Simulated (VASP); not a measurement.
Wanted: the native input for a VASP 6.6.1 run.

| Quantity | Value |
| --- | --- |
| Task | single point |
| Functional | PBE |
| Potentials or basis | VASP PAW PBE potentials, release 64 (Rb_sv, Ba_sv, Se) |
| Cutoff | 500 eV |
| k mesh | 3 × 2 × 1 |
| Occupations | gaussian, width 0.15 eV |
| Spin | no spin polarisation |
| Dipole correction | no |
| Further INCAR settings | ALGO = Normal; EDIFF = 1e-06; NBANDS = 42 |

The structure of Rb4BaSe3 lies in POSCAR:

```
Rb4BaSe3
1.0
    5.3963264436      0.0000000000      0.0000000000
    0.0000000000      4.9416413501      0.0000000000
    0.0000000000      0.0000000000     14.0878668654
Rb Ba Se
4 1 3
Direct
    0.0000000000      0.0000000000      0.4118230923
    0.0000000000      0.5000000000      0.8341368288
    0.5000000000      0.5000000000      0.1399809838
    0.5000000000      0.0000000000      0.5870936008
    0.0000000000      0.0000000000      0.0827117636
    0.0000000000      0.5000000000      0.6090418178
    0.5000000000      0.5000000000      0.3613576816
    0.5000000000      0.0000000000      0.9738542214
```

The cell was generated, and may not be a known phase.

The input as run:

INCAR

```
PREC = Accurate
ENCUT = 500
EDIFF = 1E-6
ISMEAR = 0
SIGMA = 0.15
LREAL = False
LASPH = True
NELM = 120
ALGO = Normal
ISIF = 2
LWAVE = False
LCHARG = False
GGA = PE
NBANDS = 42
GGA_COMPAT = False
```

KPOINTS

```
Automatic mesh
0
Gamma
  3 2 1
```

Potentials or basis: VASP PAW PBE potentials, release 64 (Rb_sv, Ba_sv, Se).

Command:

```console
$ cat potpaw_PBE.64/Rb_sv/POTCAR potpaw_PBE.64/Ba_sv/POTCAR potpaw_PBE.64/Se/POTCAR > POTCAR
$ mpirun -np 1 vasp_std > vasp.out
```

It gave:

```
Pressure               : 0.0 GPa
Largest force          : 0.070 eV/Å
Band gap on the k mesh : 0.01 eV
```

Caveat: the k points lie up to 0.64 Å⁻¹ apart; semilocal functionals underestimate gaps, and a narrow one can read as zero; spin-orbit coupling is left out, which moves the levels of the heavy elements.

It took 81 s on 1 thread of Intel Xeon 8481C (shared host), peak memory 0.42 GiB.
